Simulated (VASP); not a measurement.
**Li2Pt: relaxation of cell and atoms with LDA**

The system is Li2Pt.

```
CELL_PARAMETERS angstrom
4.18600 0.00000 0.00000
-2.09300 3.62518 0.00000
0.00000 0.00000 2.66100
ATOMIC_POSITIONS crystal
Li 0.33333 0.66667 0.50000
Li 0.66667 0.33333 0.50000
Pt 0.00000 0.00000 0.00000
```

```yaml
Program: VASP 6.6.1
Task: relaxation of cell and atoms
Functional: LDA
Potentials_or_basis: VASP PAW LDA potentials, release 64 (Li_sv, Pt)
Cutoff: 600 eV
k_mesh: 9 × 9 × 12
Occupations: gaussian, width 0.15 eV
Spin: no spin polarisation
Dipole_correction: no
Further_INCAR_settings: ALGO = Normal; EDIFF = 1e-06; IBRION = 2; EDIFFG = -0.01; NSW = 80; ISIF = 3
```

- Relaxed volume: 12.61 Å³/atom
- Relaxed cell: a = 4.076 Å, b = 4.076 Å, c = 2.630 Å, α = 90.00°, β = 90.00°, γ = 120.00°
- Space group after relaxing (to 0.1 Å): P6/mmm (No. 191)
- Energy gained by relaxing: 11.7 meV/atom
- Ionic steps: 6
- Pressure after relaxing: 0.0 GPa
- Band gap on the k mesh: zero (bands 8 and 9 overlap by 1.83 eV)

The path:
```tsv
step	energy change (eV)	largest force (eV/Å)	pressure (GPa)	volume (Å³)
1	0.0000	0.0000	-4.38	40.38
2	-0.0310	0.0000	-0.16	38.27
3	-0.0310	0.0000	-0.15	38.26
4	-0.0339	0.0000	-0.12	38.07
5	-0.0349	0.0000	0.05	37.76
6	-0.0351	0.0000	0.03	37.84
```

Final structure:
```xyz
3
Lattice="4.0758 0.0000 0.0000 -2.0379 3.5298 0.0000 0.0000 0.0000 2.6303" Properties=species:S:1:pos:R:3 pbc="T T T"
Li    0.0000    2.3532    1.3151
Li    2.0379    1.1766    1.3151
Pt    0.0000    0.0000    0.0000
```

Levels at points of the mesh, in eV from the Fermi level:
```
           k point  band 5  band 6  band 7  band 8  band 9  band 10  band 11  band 12
(0.00, 0.00, 0.00)   -3.50   -3.50   -0.65   -0.65    4.09     4.09     6.80     6.80
(0.00, 0.00, 0.50)   -3.94   -2.26   -2.26    0.60    3.03     6.59     6.59     7.52
```

Wall time 57 s on 1 thread of Intel(R) Xeon(R) 6975P-C (Granite Rapids), with other jobs on the host, peak memory 0.2 GiB.

Caveat: the cutoff is under 1.25 times the usual one of these potentials, so pressure, stress and relaxed cells hold a basis-set (Pulay) error; spin-orbit coupling is left out, which moves the levels of the heavy elements. LDA usually gives volumes a few per cent too small.
